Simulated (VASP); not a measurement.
# Ni (Fm-3m) in VASP: single point with PBE+D4

Aim: the single point of Ni with PBE+D4.

All numbers are computed with VASP 6.6.1; they aren't measurements. Logs are shortened: lines on timing, memory, paths and dates and some standing lists are left out, and cuts for length are marked.

### 1 The cell of the first run

It takes space group Fm-3m (No. 225, cubic). The conventional cell has a = 3.483 Å, b = 3.483 Å, c = 3.483 Å, α = 90.00°, β = 90.00°, γ = 90.00°. Ni (site symmetry m-3m) has 12 Ni at 2.46 Å within 3.3 Å.

### 2 Single point, PBE+D4, collinear spin, ferromagnetic start

INCAR reads:

```
  PREC = Accurate
  ENCUT = 600
  EDIFF = 1E-6
  ISMEAR = 0
  SIGMA = 0.1
  LREAL = False
  LASPH = True
  NELM = 200
  ALGO = Normal
  ISIF = 2
  LWAVE = False
  LCHARG = True
  ISPIN = 2
  MAGMOM = 0.81
  LORBIT = 11
  LMAXMIX = 4
  GGA = PE
  IVDW = 13
  LELF = True
  LVHAR = True
  NBANDS = 15
  GGA_COMPAT = False
```

KPOINTS reads:

```
regular mesh
0
Gamma
  20 20 20
```

POSCAR reads:

```
Ni
1.0
    0.0000000000      1.7416323996      1.7416323996
    1.7416323996      0.0000000000      1.7416323996
    1.7416323996      1.7416323996      0.0000000000
Ni
1
Direct
    0.0000000000      0.0000000000      0.0000000000
```

Potentials or basis: VASP PAW PBE potentials, release 64 (Ni).

Run with:

```
$ cat potpaw_PBE.64/Ni/POTCAR > POTCAR
$ mpirun -np 1 vasp_std > vasp.out
```

OUTCAR:

```text
PREC = Accurate
   ENCUT = 600
   EDIFF = 1E-6
   ISMEAR = 0
   LREAL = False
   LASPH = True
   NELM = 200
   ISIF = 2
   ISPIN = 2
   LORBIT = 11
   GGA = PE
   IVDW = 13

 ion  position               nearest neighbor table
   1  0.000  0.000  0.000-

  LATTYP: Found a face centered cubic cell.
 ALAT       =     3.4832647992

  Lattice vectors:

 A1 = (   0.0000000000,   1.7416323996,   1.7416323996)
 A2 = (   1.7416323996,   0.0000000000,   1.7416323996)
 A3 = (   1.7416323996,   1.7416323996,   0.0000000000)

Analysis of symmetry for initial positions (statically):
=====================================================================
 Subroutine PRICEL returns:
 Original cell was already a primitive cell.

 Routine SETGRP: Setting up the symmetry group for a
 face centered cubic supercell.

 Subroutine GETGRP returns: Found 48 space group operations
 (whereof 48 operations were pure point group operations)
 out of a pool of 48 trial point group operations.

The static configuration has the point symmetry O_h .

Analysis of symmetry for dynamics (positions and initial velocities):
=====================================================================
 Subroutine PRICEL returns:
 Original cell was already a primitive cell.

 Routine SETGRP: Setting up the symmetry group for a
 face centered cubic supercell.

 Subroutine GETGRP returns: Found 48 space group operations
 (whereof 48 operations were pure point group operations)
 out of a pool of 48 trial point group operations.

The dynamic configuration has the point symmetry O_h .

Analysis of structural, dynamic, and magnetic symmetry:
=====================================================================
 Subroutine PRICEL returns:
 Original cell was already a primitive cell.

 Routine SETGRP: Setting up the symmetry group for a
 face centered cubic supercell.

 Subroutine GETGRP returns: Found 48 space group operations
 (whereof 48 operations were pure point group operations)
 out of a pool of 48 trial point group operations.

The overall configuration has the point symmetry O_h .

 Subroutine INISYM returns: Found 48 space group operations
 (whereof 48 operations are pure point group operations),
 and found     1 'primitive' translations

----------------------------------------------------------------------------------------

                                     Primitive cell

  volume of cell :      10.5657

  direct lattice vectors                    reciprocal lattice vectors
     0.000000000  1.741632400  1.741632400    -0.287086988  0.287086988  0.287086988
     1.741632400  0.000000000  1.741632400     0.287086988 -0.287086988  0.287086988
     1.741632400  1.741632400  0.000000000     0.287086988  0.287086988 -0.287086988

  length of vectors
     2.463040160  2.463040160  2.463040160     0.497249250  0.497249250  0.497249250

  position of ions in fractional coordinates (direct lattice)
     0.000000000  0.000000000  0.000000000

  ion indices of the primitive-cell ions
   primitive index   ion index
                 1           1

----------------------------------------------------------------------------------------

 KPOINTS: regular mesh

Automatic generation of k-mesh.
 Grid dimensions read from file:
 generate k-points for:   20   20   20

 Generating k-lattice:

  Cartesian coordinates                     Fractional coordinates (reciprocal lattice)
    -0.014354349  0.014354349  0.014354349     0.050000000  0.000000000  0.000000000
     0.014354349 -0.014354349  0.014354349     0.000000000  0.050000000  0.000000000
     0.014354349  0.014354349 -0.014354349     0.000000000  0.000000000  0.050000000

  Length of vectors
     0.024862462  0.024862462  0.024862462

  Shift w.r.t. Gamma in fractional coordinates (k-lattice)
     0.000000000  0.000000000  0.000000000

 Subroutine IBZKPT returns following result:
 ===========================================

 Found    256 irreducible k-points:

 Following reciprocal coordinates:
            Coordinates               Weight
  0.000000  0.000000  0.000000      1.000000
  0.050000  0.000000  0.000000      8.000000
  0.100000  0.000000  0.000000      8.000000
  0.150000  0.000000  0.000000      8.000000
  0.200000  0.000000  0.000000      8.000000
  0.250000  0.000000  0.000000      8.000000
[... 16 lines left out ...]
 -0.400000  0.050000  0.000000     24.000000
 -0.350000  0.050000  0.000000     24.000000
 [... further k-points ...]
   k-points           NKPTS =    256   k-points in BZ     NKDIM =    256   number of bands    NBANDS=     15
   number of dos      NEDOS =    301   number of ions     NIONS =      1
   total plane-waves  NPLWV =   8000
   dimension x,y,z NGX =    20 NGY =   20 NGZ =   20
   dimension x,y,z NGXF=    40 NGYF=   40 NGZF=   40
   ions per type =               1
   NGX,Y,Z   is equivalent  to a cutoff of  13.50, 13.50, 13.50 a.u.
   NGXF,Y,Z  is equivalent  to a cutoff of  27.00, 27.00, 27.00 a.u.
 SYSTEM =  unknown system
   PREC   = accura    normal or accurate (medium, high low for compatibility)
   ISTART =      0    job   : 0-new  1-cont  2-samecut
   ICHARG =      2    charge: 1-file 2-atom 10-const
   ISPIN  =      2    spin polarized calculation?
   LNONCOLLINEAR =      F non collinear calculations
   LSORBIT =      F    spin-orbit coupling
   LASPH  =      T    aspherical Exc in radial PAW
   ENCUT  =  600.0 eV  44.10 Ry    6.64 a.u.   4.92  4.92  4.92*2*pi/ulx,y,z
   NELM   =    200;   NELMIN=  2; NELMDL= -5     # of ELM steps
   EDIFF  = 0.1E-05   stopping-criterion for ELM
   LREAL  =      F    real-space projection
   EDIFFG = 0.1E-04   stopping-criterion for IOM
   NSW    =      0    number of steps for IOM
   IBRION =     -1    ionic relax: 0-MD 1-quasi-New 2-CG
   NFREE  =      0    steps in history (QN), initial steepest desc. (CG)
   ISIF   =      2    stress and relaxation
   ISYM   =      2    0-nonsym 1-usesym 2-fastsym
   POTIM  = 0.5000    time-step for ionic-motion
   TEBEG  =    0.0;   TEEND  =   0.0 temperature during run
   PSTRESS=    0.0 pullay stress
   NELECT =      10.0000    total number of electrons
   NUPDOWN=      -1.0000    fix difference up-down
   EMIN   =  10.00;   EMAX   =-10.00  energy-range for DOS
   EFERMI =   0.00;   METHOD = LEGACY
   ISMEAR =     0;   SIGMA  =   0.10  broadening in eV -4-tet -1-fermi 0-gaus
   EFERMI_NEDOS =   21; number of points for ismear=-14 and -15
   IALGO  =     38    algorithm
   IMIX   =      4    mixing-type and parameters
     AMIX     =   0.40;   BMIX     =  1.00
     AMIX_MAG =   1.60;   BMIX_MAG =  1.00
  volume/ion in A,a.u.               =      10.57        71.30
  Fermi-wavevector in a.u.,A,eV,Ry     =   1.607342  3.037436 35.151316  2.583549
  Thomas-Fermi vector in A             =   2.703386
   LORBIT       =     11    0 simple, 1 ext, 2 COOP (PROOUT), +10 PAW based schemes
   GGA     = PE    functional components
   LHFCALC =     F    Hartree Fock is set to
   AEXX    =    0.0000 exact exchange contribution
   IVDW    =    13    specifies the selected vdW correction
   LEPSILON=     F    determine dielectric tensor
   LRPA    =     F    only Hartree local field effects (RPA)
 spin polarized calculation
 Gauss-broadening in eV      SIGMA  =   0.10
  energy-cutoff  :      600.00
  volume of cell :       10.57
 maximum number of plane-waves:       364
   NGX =  9   NGY =  9   NGZ =  9

 number of electron      10.0000002 magnetization       0.6229978

 Free energy of the ion-electron system (eV)
  ---------------------------------------------------
  ext. energy  EPLUGINS =         0.00000000
  ---------------------------------------------------
  free energy    TOTEN  =        -5.46866254 eV

  energy without entropy =       -5.46019599  energy(sigma->0) =       -5.46442926

 E-fermi :   9.7976     XC(G=0): -13.4294

 val. band max:        9.7961842321   @ k =   0.4000   0.0000   0.0000
 cond. band min:       9.7987220006   @ k =  -0.2500   0.1000   0.0000
 fundamental gap:      0.0025377685
 Fermi energy:         9.7976265508

 spin component 1

 k-point     1 :       0.0000    0.0000    0.0000
  band No.  band energies     occupation
      1       0.5815      1.00000
      2       7.2869      1.00000
      3       7.2869      1.00000
      4       7.2869      1.00000
      5       8.5130      1.00000
      6       8.5130      1.00000
      7      33.7706      0.00000
      8      37.8614      0.00000
      9      37.8614      0.00000
     10      37.8614      0.00000
     11      40.8996      0.00000
     12      40.8996      0.00000
     13      40.8996      0.00000
     14      43.7912      0.00000
     15      50.4300      0.00000

 k-point     2 :       0.0500    0.0000    0.0000
  band No.  band energies     occupation
      1       0.6816      1.00000
      2       7.2602      1.00000
      3       7.3099      1.00000
      4       7.3099      1.00000
      5       8.5029      1.00000
      6       8.5029      1.00000
      7      33.4948      0.00000
      8      36.4716      0.00000
      9      37.6224      0.00000
     10      37.6224      0.00000
     11      41.2506      0.00000
     12      41.2506      0.00000
     13      41.7729      0.00000
     14      44.6116      0.00000
     15      49.3744      0.00000
[... 365 lines left out ...]
      3       7.3759      1.00000
      4       8.1775      1.00000
      5       9.0314      1.00000
      6       9.5397      0.99987
      7      17.2910      0.00000
      8      31.7088      0.00000
      9      33.9991      0.00000
     10      35.4149      0.00000
     11      38.1670      0.00000
     12      39.5882      0.00000
     13      44.6714      0.00000
     14      53.4532      0.00000
     15      54.1008      0.00000

 k-point    24 :      -0.3500    0.0500    0.0000
  band No.  band energies     occupation
      1       4.4610      1.00000
      2       7.3740      1.00000
      3       7.4311      1.00000
      4       7.5500      1.00000
      5       8.8609      1.00000
      6       9.2240      1.00000
      7      19.1758      0.00000
      8      31.8070      0.00000
      9      34.2629      0.00000
     10      36.2646      0.00000
     11      38.1854      0.00000
     12      40.0616      0.00000
     13      44.4203      0.00000
     14      51.2164      0.00000
     15      52.6796      0.00000

 [... further k-points ...]

 spin component 2

 k-point     1 :       0.0000    0.0000    0.0000
  band No.  band energies     occupation
      1       0.5479      1.00000
      2       8.0366      1.00000
      3       8.0366      1.00000
      4       8.0366      1.00000
      5       9.0959      1.00000
      6       9.0959      1.00000
      7      33.6124      0.00000
      8      37.8392      0.00000
      9      37.8392      0.00000
     10      37.8392      0.00000
     11      41.0036      0.00000
     12      41.0036      0.00000
     13      41.0036      0.00000
     14      43.6707      0.00000
     15      50.6383      0.00000

 k-point     2 :       0.0500    0.0000    0.0000
  band No.  band energies     occupation
      1       0.6482      1.00000
      2       8.0064      1.00000
      3       8.0606      1.00000
      4       8.0606      1.00000
      5       9.0852      1.00000
      6       9.0852      1.00000
      7      33.3666      0.00000
      8      36.4627      0.00000
      9      37.6201      0.00000
     10      37.6201      0.00000
     11      41.3314      0.00000
     12      41.3314      0.00000
     13      41.8020      0.00000
     14      44.5295      0.00000
     15      49.5527      0.00000
[... 365 lines left out ...]
      3       7.9930      1.00000
      4       8.4467      1.00000
      5       9.7752      0.62443
      6      10.1552      0.00000
      7      17.6084      0.00000
      8      31.6433      0.00000
      9      34.0309      0.00000
     10      35.5046      0.00000
     11      38.2112      0.00000
     12      39.6156      0.00000
     13      44.7730      0.00000
     14      53.5272      0.00000
     15      54.6539      0.00000

 k-point    24 :      -0.3500    0.0500    0.0000
  band No.  band energies     occupation
      1       4.6786      1.00000
      2       7.9024      1.00000
      3       8.0157      1.00000
      4       8.0587      1.00000
      5       9.5877      0.99851
      6       9.9148      0.04882
      7      19.4241      0.00000
      8      31.7683      0.00000
      9      34.2729      0.00000
     10      36.3687      0.00000
     11      38.2171      0.00000
     12      40.0831      0.00000
     13      44.4861      0.00000
     14      51.2933      0.00000
     15      52.9869      0.00000

 [... further k-points ...]

------------------------ aborting loop because EDIFF is reached ----------------------------------------

  DFT-D4 for vdW energy calculation

  Edisp (eV):   -0.46734

  FORCE on cell =-STRESS in cart. coord.  units (eV):
  Direction    XX          YY          ZZ          XY          YZ          ZX
  --------------------------------------------------------------------------------------
  -------------------------------------------------------------------------------------
  Total      -0.01857    -0.01857    -0.01857     0.00000     0.00000     0.00000
  in kB      -2.81519    -2.81519    -2.81519     0.00000     0.00000     0.00000
  external pressure =       -2.82 kB  Pullay stress =        0.00 kB

 VOLUME and BASIS-vectors are now :
 -----------------------------------------------------------------------------
  energy-cutoff  :      600.00
  volume of cell :       10.57
      direct lattice vectors                 reciprocal lattice vectors
     0.000000000  1.741632400  1.741632400    -0.287086988  0.287086988  0.287086988
     1.741632400  0.000000000  1.741632400     0.287086988 -0.287086988  0.287086988
     1.741632400  1.741632400  0.000000000     0.287086988  0.287086988 -0.287086988

 POSITION                                       TOTAL-FORCE (eV/Angst)
 -----------------------------------------------------------------------------------
      0.00000      0.00000      0.00000         0.000000     -0.000000     -0.000000
 -----------------------------------------------------------------------------------
    total drift:                                0.000000      0.000000      0.000000

  FREE ENERGIE OF THE ION-ELECTRON SYSTEM (eV)
  ---------------------------------------------------
  free  energy   TOTEN  =        -5.9360056969 eV

  energy  without entropy=       -5.9275391484  energy(sigma->0) =       -5.93177242

 total charge

# of ion       s       p       d       tot
------------------------------------------
    1        0.511   0.525   8.328   9.363

 magnetization (x)

# of ion       s       p       d       tot
------------------------------------------
    1       -0.007  -0.025   0.665   0.633
```

Run time: 2.5 min. Hardware: 1 thread of Intel Xeon 8481C, shared host; peak memory 0.19 GiB.

What came out:

```yaml
Free_energy: -5.9360 eV
Pressure: -0.3 GPa
Net_moment: 0.62 μB per cell
Site_moments: Ni +0.63 μB
Valence_electrons_inside_the_program's_atomic_spheres: Ni 9.36
Dispersion_energy_per_atom: -0.467 eV
```
